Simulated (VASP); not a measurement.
A run of VASP 6.6.1 is set up as follows.

Contents of POSCAR:

```
Zr
1.0
   -1.7959088180      1.7959088180      1.7959088180
    1.7959088180     -1.7959088180      1.7959088180
    1.7959088180      1.7959088180     -1.7959088180
Zr
1
Direct
    0.0000000000      0.0000000000      0.0000000000
```

File INCAR.step1:

```
PREC = Accurate
ENCUT = 600
ISMEAR = 0
SIGMA = 0.1
LREAL = False
LASPH = True
NELM = 100
GGA = PE
ALGO = Normal
EDIFF = 1E-4
LWAVE = True
LCHARG = False
```

Contents of INCAR.step2:

```
PREC = Accurate
ENCUT = 600
EDIFF = 1E-6
ISMEAR = 0
SIGMA = 0.1
LREAL = False
LASPH = True
NELM = 100
ALGO = Normal
ISIF = 3
LWAVE = False
LCHARG = False
METAGGA = R2SCAN
LMIXTAU = True
IBRION = 2
NSW = 80
EDIFFG = -0.01
ISTART = 1
```

File KPOINTS:

```
regular mesh
0
Gamma
  16 16 16
```

Potentials or basis: VASP PAW PBE potentials, release 64 (Zr_sv).

The run is started by

```console
$ cat potpaw_PBE.64/Zr_sv/POTCAR > POTCAR
$ cp INCAR.step1 INCAR
$ mpirun -np 1 vasp_std > vasp.out
$ cp INCAR.step2 INCAR
$ mpirun -np 1 vasp_std > vasp.out
```

Question: What does it give for the relaxed cell?

Answer: a = 3.102 Å, b = 3.102 Å, c = 3.102 Å, α = 109.47°, β = 109.47°, γ = 109.47°.

Question: Predict the space group after relaxing (to 0.1 Å).

Answer: Im-3m (No. 229).

Question: Estimate the band gap on the k mesh.

Answer: Zero (bands 6 and 7 overlap by 2.08 eV).

Question: What does it give for the relaxed volume?

Answer: 22.98 Å³/atom.

Final structure:
```xyz
1
Lattice="-1.7910 1.7910 1.7910 1.7910 -1.7910 1.7910 1.7910 1.7910 -1.7910" Properties=species:S:1:pos:R:3 pbc="T T T"
Zr    0.0000    0.0000    0.0000
```

Caveat: the PAW data sets were made with another functional, which shifts forces and pressure a little.

Cost: a run of the r2SCAN cell relaxation behind this took 4.4 min on one MPI rank of AMD EPYC 9R45 (Zen 5). The host was shared with other jobs.
